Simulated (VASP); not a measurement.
A run of VASP 6.6.1 is set up as follows.

POSCAR

```
HfO2
1.0
    5.1518950275      0.0000000000      0.0000000000
    0.0000000000      5.2200433850      0.0000000000
   -0.8643497359      0.0000000000      5.2483970684
Hf O
4 8
Direct
    0.2755000000      0.4603000000      0.7080000000
    0.7245000000      0.9603000000      0.7920000000
    0.7245000000      0.5397000000      0.2920000000
    0.2755000000      0.0397000000      0.2080000000
    0.0742000000      0.1684000000      0.8467000000
    0.9258000000      0.6684000000      0.6533000000
    0.9258000000      0.8316000000      0.1533000000
    0.0742000000      0.3316000000      0.3467000000
    0.4487000000      0.7419000000      0.9801000000
    0.5513000000      0.2419000000      0.5199000000
    0.5513000000      0.2581000000      0.0199000000
    0.4487000000      0.7581000000      0.4801000000
```

The input INCAR.step1:

```
PREC = Accurate
ENCUT = 520
ISMEAR = -1
SIGMA = 0.05
LREAL = False
LASPH = True
NELM = 100
NBANDS = 56
GGA = PE
ALGO = Normal
EDIFF = 1E-4
LWAVE = True
LCHARG = False
```

File INCAR.step2:

```
PREC = Accurate
ENCUT = 520
EDIFF = 1E-7
ISMEAR = -1
SIGMA = 0.05
LREAL = False
LASPH = True
NELM = 100
ALGO = Normal
ISIF = 2
LWAVE = False
LCHARG = False
METAGGA = R2SCAN
LMIXTAU = True
NBANDS = 56
ISTART = 1
```

File KPOINTS:

```
Automatic mesh
0
Gamma
  5 5 5
```

Potentials or basis: VASP PAW PBE potentials, release 64 (Hf_pv, O).

Command:

```bash
$ cat potpaw_PBE.64/Hf_pv/POTCAR potpaw_PBE.64/O/POTCAR > POTCAR
$ cp INCAR.step1 INCAR
$ mpirun -np 1 vasp_std > vasp.out
$ cp INCAR.step2 INCAR
$ mpirun -np 1 vasp_std > vasp.out
```

Question: Predict the pressure.

Answer: -7.8 GPa.

Question: Predict the largest force.

Answer: 0.389 eV/Å.

Question: Predict the band gap on the k mesh.

Answer: 4.60 eV (least direct gap 4.66 eV).

Stress tensor (GPa, compression positive):
```
-7.83  0.00 -0.18
 0.00 -8.79  0.00
-0.18  0.00 -6.92
```

Caveat: the cell stands under tension; the PAW data sets were made with another functional, which shifts forces and pressure a little; spin-orbit coupling is left out, which moves the levels of the heavy elements. r2SCAN opens gaps a little over a GGA but as a rule still falls short of measured ones.

The r2SCAN single point behind this (12 atoms in its input) took 20 min of wall time on one MPI rank of Intel Xeon Platinum 8259CL (Skylake/Cascade Lake). The host was shared with other jobs.
